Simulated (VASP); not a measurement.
# MgS (F-43m) in VASP: single point with LDA

Aim: the single point of MgS with LDA.

Everything below comes from runs of VASP 6.6.1. Logs are shortened: lines on timing, memory, paths and dates and some standing lists are left out, and cuts for length are marked.

## (1) The cell of the first run

The structure is cubic, space group F-43m (No. 216). Conventional cell: a = 5.594 Å, b = 5.594 Å, c = 5.594 Å, α = 90.00°, β = 90.00°, γ = 90.00°. Within 3.2 Å of Mg (site symmetry -43m) lie 4 S at 2.42 Å. Within 3.2 Å of S (site symmetry -43m) lie 4 Mg at 2.42 Å.

## (2) Single point, LDA

The input, INCAR:

```
PREC = Accurate
ENCUT = 600
EDIFF = 1E-6
ISMEAR = 0
SIGMA = 0.1
LREAL = False
LASPH = True
NELM = 120
ALGO = Normal
ISIF = 2
LWAVE = False
LCHARG = True
LELF = True
LVHAR = True
NBANDS = 16
GGA_COMPAT = False
```

The input, KPOINTS:

```
regular mesh
0
Gamma
  4 4 4
```

The input, POSCAR:

```
MgS
1.0
    3.9554811024      0.0000000000      0.0000000000
    0.0000000000      5.5938950236      0.0000000000
    0.0000000000      0.0000000000      3.9554811227
Mg S
2 2
Direct
    0.0000000000      0.0000000000      0.0000000000
    0.5000000000      0.5000000000      0.4999970000
    0.5000000000      0.2500000000      0.0000000000
    0.0000000000      0.7500000000      0.4999970000
```

Potentials or basis: VASP PAW LDA potentials, release 64 (Mg, S).

Launch:

```sh
$ cat potpaw_LDA.64/Mg/POTCAR potpaw_LDA.64/S/POTCAR > POTCAR
$ mpirun -np 1 vasp_std > vasp.out
```

OUTCAR:

```text
PREC = Accurate
   ENCUT = 600
   EDIFF = 1E-6
   ISMEAR = 0
   LREAL = False
   LASPH = True
   NELM = 120
   ISIF = 2

 ion  position               nearest neighbor table
   1  0.000  0.000  0.000-   4 2.42   3 2.42   3 2.42   4 2.42
   2  0.500  0.500  0.500-   3 2.42   4 2.42   4 2.42   3 2.42
   3  0.500  0.250  0.000-   2 2.42   1 2.42   1 2.42   2 2.42
   4  0.000  0.750  0.500-   1 2.42   2 2.42   2 2.42   1 2.42

  LATTYP: Found a simple tetragonal cell.
 ALAT       =     3.9554811024
 C/A-ratio  =     1.4142135631

  Lattice vectors:

 A1 = (  -3.9554811024,   0.0000000000,   0.0000000000)
 A2 = (   0.0000000000,   0.0000000000,   3.9554811227)
 A3 = (   0.0000000000,   5.5938950236,   0.0000000000)

Analysis of symmetry for initial positions (statically):
=====================================================================
 Subroutine PRICEL returns following result:

  LATTYP: Found a face centered cubic cell.
 ALAT       =     5.5939034202

  Lattice vectors:

 A1 = (  -1.9777405512,   2.7969475118,   1.9777524278)
 A2 = (   0.0000000000,   0.0000000000,   3.9554811227)
 A3 = (   1.9777405512,   2.7969475118,   1.9777286949)

   2 primitive cells build up your supercell.

 Routine SETGRP: Setting up the symmetry group for a
 simple tetragonal supercell.

 Subroutine GETGRP returns: Found  8 space group operations
 (whereof  8 operations were pure point group operations)
 out of a pool of 16 trial point group operations.

The static configuration has the point symmetry D_2d.

Analysis of symmetry for dynamics (positions and initial velocities):
=====================================================================
 Subroutine PRICEL returns following result:

  LATTYP: Found a face centered cubic cell.
 ALAT       =     5.5939034202

  Lattice vectors:

 A1 = (  -1.9777405512,   2.7969475118,   1.9777524278)
 A2 = (   0.0000000000,   0.0000000000,   3.9554811227)
 A3 = (   1.9777405512,   2.7969475118,   1.9777286949)

   2 primitive cells build up your supercell.

 Routine SETGRP: Setting up the symmetry group for a
 simple tetragonal supercell.

 Subroutine GETGRP returns: Found  8 space group operations
 (whereof  8 operations were pure point group operations)
 out of a pool of 16 trial point group operations.

The dynamic configuration has the point symmetry D_2d.

 Subroutine INISYM returns: Found  8 space group operations
 (whereof  8 operations are pure point group operations),
 and found     2 'primitive' translations

----------------------------------------------------------------------------------------

                                     Primitive cell

  volume of cell :      43.7606

  direct lattice vectors                    reciprocal lattice vectors
    -1.977740551  2.796947512  1.977752428    -0.252813747  0.178766315  0.000000000
     0.000000000  0.000000000  3.955481123     0.000001517 -0.178766315  0.252813746
     1.977740551  2.796947512  1.977728695     0.252813747  0.178766315 -0.000000000

  length of vectors
     3.955487042  3.955481123  3.955475175     0.309632340  0.309632339  0.309632340

  position of ions in fractional coordinates (direct lattice)
     0.000000000  0.000000000  0.000000000
     0.750000000  0.749997000  0.750000000

  ion indices of the primitive-cell ions
   primitive index   ion index
                 1           1
                 2           4

----------------------------------------------------------------------------------------

 KPOINTS: regular mesh

Automatic generation of k-mesh.
 Grid dimensions read from file:
 generate k-points for:    4    4    4

 Generating k-lattice:

  Cartesian coordinates                     Fractional coordinates (reciprocal lattice)
     0.063203437  0.000000000  0.000000000     0.250000000  0.000000000  0.000000000
     0.000000000  0.044691579  0.000000000     0.000000000  0.250000000  0.000000000
     0.000000000  0.000000000  0.063203437     0.000000000  0.000000000  0.250000000

  Length of vectors
     0.063203437  0.044691579  0.063203437

  Shift w.r.t. Gamma in fractional coordinates (k-lattice)
     0.000000000  0.000000000  0.000000000

 Subroutine IBZKPT returns following result:
 ===========================================

 Found     18 irreducible k-points:

 Following reciprocal coordinates:
            Coordinates               Weight
  0.000000  0.000000  0.000000      1.000000
  0.250000  0.000000  0.000000      4.000000
  0.500000  0.000000  0.000000      2.000000
  0.000000  0.250000  0.000000      2.000000
  0.250000  0.250000  0.000000      8.000000
  0.500000  0.250000  0.000000      4.000000
[... 10 lines left out ...]
  0.500000  0.250000  0.500000      2.000000
  0.500000  0.500000  0.500000      1.000000
   k-points           NKPTS =     18   k-points in BZ     NKDIM =     18   number of bands    NBANDS=     16
   number of dos      NEDOS =    301   number of ions     NIONS =      4
   total plane-waves  NPLWV =  49152
   dimension x,y,z NGX =    32 NGY =   48 NGZ =   32
   dimension x,y,z NGXF=    64 NGYF=   96 NGZF=   64
   ions per type =               2   2
   NGX,Y,Z   is equivalent  to a cutoff of  13.45, 14.27, 13.45 a.u.
   NGXF,Y,Z  is equivalent  to a cutoff of  26.90, 28.53, 26.90 a.u.
 SYSTEM =  unknown system
   PREC   = accura    normal or accurate (medium, high low for compatibility)
   ISTART =      0    job   : 0-new  1-cont  2-samecut
   ICHARG =      2    charge: 1-file 2-atom 10-const
   ISPIN  =      1    spin polarized calculation?
   LNONCOLLINEAR =      F non collinear calculations
   LSORBIT =      F    spin-orbit coupling
   LASPH  =      T    aspherical Exc in radial PAW
   ENCUT  =  600.0 eV  44.10 Ry    6.64 a.u.   7.90 11.17  7.90*2*pi/ulx,y,z
   NELM   =    120;   NELMIN=  2; NELMDL= -5     # of ELM steps
   EDIFF  = 0.1E-05   stopping-criterion for ELM
   LREAL  =      F    real-space projection
   EDIFFG = 0.1E-04   stopping-criterion for IOM
   NSW    =      0    number of steps for IOM
   IBRION =     -1    ionic relax: 0-MD 1-quasi-New 2-CG
   NFREE  =      0    steps in history (QN), initial steepest desc. (CG)
   ISIF   =      2    stress and relaxation
   ISYM   =      2    0-nonsym 1-usesym 2-fastsym
   POTIM  = 0.5000    time-step for ionic-motion
   TEBEG  =    0.0;   TEEND  =   0.0 temperature during run
   PSTRESS=    0.0 pullay stress
   NELECT =      16.0000    total number of electrons
   NUPDOWN=      -1.0000    fix difference up-down
   EMIN   =  10.00;   EMAX   =-10.00  energy-range for DOS
   EFERMI =   0.00;   METHOD = LEGACY
   ISMEAR =     0;   SIGMA  =   0.10  broadening in eV -4-tet -1-fermi 0-gaus
   EFERMI_NEDOS =   21; number of points for ismear=-14 and -15
   IALGO  =     38    algorithm
   IMIX   =      4    mixing-type and parameters
     AMIX     =   0.40;   BMIX     =  1.00
     AMIX_MAG =   1.60;   BMIX_MAG =  1.00
  volume/ion in A,a.u.               =      21.88       147.66
  Fermi-wavevector in a.u.,A,eV,Ry     =   0.929131  1.755804 11.745710  0.863285
  Thomas-Fermi vector in A             =   2.055382
   LORBIT       =      0    0 simple, 1 ext, 2 COOP (PROOUT), +10 PAW based schemes
   GGA     = CA    functional components
   LHFCALC =     F    Hartree Fock is set to
   AEXX    =    0.0000 exact exchange contribution
   IVDW    =     0    specifies the selected vdW correction
   LEPSILON=     F    determine dielectric tensor
   LRPA    =     F    only Hartree local field effects (RPA)
 non-spin polarized calculation
 Gauss-broadening in eV      SIGMA  =   0.10
  energy-cutoff  :      600.00
  volume of cell :       87.52
 maximum number of plane-waves:      2952
 NGX is ok and might be reduce to    32

 number of electron      16.0000004 magnetization

 Free energy of the ion-electron system (eV)
  ---------------------------------------------------
  ext. energy  EPLUGINS =         0.00000000
  ---------------------------------------------------
  free energy    TOTEN  =       -18.77589440 eV

  energy without entropy =      -18.77589440  energy(sigma->0) =      -18.77589440

 E-fermi :   1.6008     XC(G=0):  -8.8987

 val. band max:        1.1316838734   @ k =   0.0000   0.0000   0.0000
 cond. band min:       4.5052898865   @ k =   0.0000   0.0000   0.0000
 fundamental gap:      3.3736060131
 Fermi energy:         1.6007673447

 k-point     1 :       0.0000    0.0000    0.0000
  band No.  band energies     occupation
      1     -10.2299      2.00000
      2      -9.2251      2.00000
      3      -1.8595      2.00000
      4       0.0292      2.00000
      5       0.0292      2.00000
      6       1.1309      2.00000
[... 8 lines left out ...]
     15      11.9447      0.00000
     16      11.9449      0.00000

 k-point     2 :       0.2500    0.0000    0.0000
  band No.  band energies     occupation
      1      -9.9859      2.00000
      2      -9.2394      2.00000
      3      -1.5066      2.00000
      4      -0.8935      2.00000
      5      -0.2551      2.00000
      6       0.2637      2.00000
[... 8 lines left out ...]
     15      10.5116      0.00000
     16      10.7325      0.00000

 k-point     3 :       0.5000    0.0000    0.0000
  band No.  band energies     occupation
      1      -9.4928      2.00000
      2      -9.4928      2.00000
      3      -1.4508      2.00000
      4      -1.4508      2.00000
      5      -0.3715      2.00000
      6      -0.3715      2.00000
[... 8 lines left out ...]
     15       9.7632      0.00000
     16       9.7632      0.00000
[... 248 lines left out ...]
 k-point    17 :       0.5000    0.2500    0.5000
  band No.  band energies     occupation
      1      -9.2199      2.00000
      2      -9.2199      2.00000
      3      -1.6684      2.00000
      4      -1.6684      2.00000
      5      -0.3283      2.00000
      6      -0.3283      2.00000
[... 8 lines left out ...]
     15      11.2863      0.00000
     16      11.2864      0.00000

 k-point    18 :       0.5000    0.5000    0.5000
  band No.  band energies     occupation
      1      -9.2146      2.00000
      2      -9.2146      2.00000
      3      -1.2982      2.00000
      4      -1.2982      2.00000
      5      -0.8489      2.00000
      6      -0.8489      2.00000
[... 8 lines left out ...]
     15       9.5904      0.00000
     16       9.5904      0.00000

------------------------ aborting loop because EDIFF is reached ----------------------------------------

  FORCE on cell =-STRESS in cart. coord.  units (eV):
  Direction    XX          YY          ZZ          XY          YZ          ZX
  --------------------------------------------------------------------------------------
  -------------------------------------------------------------------------------------
  Total       -0.1298654     -0.2213373     -0.1298654      0.0000000      0.0000000      0.0000000
  in kB       -2.3773381     -4.0518401     -2.3773381      0.0000000      0.0000000      0.0000000
  external PRESSURE =      -2.9355054 kB  Pullay stress =       0.0000000 kB

 VOLUME and BASIS-vectors are now :
 -----------------------------------------------------------------------------
  energy-cutoff  :      600.00
  volume of cell :       87.52
      direct lattice vectors                 reciprocal lattice vectors
     3.955481102  0.000000000  0.000000000     0.252813747  0.000000000  0.000000000
     0.000000000  5.593895024  0.000000000     0.000000000  0.178766315  0.000000000
     0.000000000  0.000000000  3.955481123     0.000000000  0.000000000  0.252813746

 POSITION                                       TOTAL-FORCE (eV/Angst)
 -----------------------------------------------------------------------------------
      0.00000      0.00000      0.00000         0.000000     -0.000000      0.000000
      1.97774      2.79695      1.97773         0.000000     -0.000000      0.000000
      1.97774      1.39847      0.00000        -0.000000      0.000000     -0.000000
      0.00000      4.19542      1.97773         0.000000      0.000000     -0.000000
 -----------------------------------------------------------------------------------
    total drift:                                0.000000      0.000000      0.006688

  FREE ENERGIE OF THE ION-ELECTRON SYSTEM (eV)
  ---------------------------------------------------
  free  energy   TOTEN  =       -18.7758944006 eV

  energy  without entropy=      -18.7758944006  energy(sigma->0) =      -18.77589440
```

It used 24 s of CPU time on 1 thread of Intel(R) Xeon(R) Processor (Emerald Rapids), on a shared host.

Results:

```
Free energy            : -18.7759 eV
Pressure               : -0.3 GPa
Band gap on the k mesh : 3.37 eV
```

Levels at points of the mesh, in eV from the valence-band top:
| k point | band 5 | band 6 | band 7 | band 8 | band 9 | band 10 | band 11 | band 12 |
| --- | --- | --- | --- | --- | --- | --- | --- | --- |
| (0.00, 0.00, 0.00) | -1.10 | 0.00 | 0.00 | 0.00 | 3.37 | 3.62 | 5.47 | 7.86 |
| (0.50, 0.00, 0.00) | -1.50 | -1.50 | -0.37 | -0.37 | 6.24 | 6.24 | 6.78 | 6.78 |
| (0.00, 0.50, 0.00) | -0.61 | -0.61 | -0.61 | -0.61 | 5.04 | 5.04 | 6.40 | 6.40 |
| (0.50, 0.50, 0.00) | -0.35 | -0.35 | -0.35 | -0.35 | 5.00 | 5.00 | 7.51 | 7.51 |
| (0.50, 0.00, 0.50) | -1.10 | -1.10 | -1.10 | -1.10 | 3.62 | 3.62 | 5.47 | 5.47 |
| (0.50, 0.50, 0.50) | -1.98 | -1.98 | -1.44 | -1.44 | 5.36 | 5.36 | 7.97 | 7.97 |

A k mesh can miss the band edges.
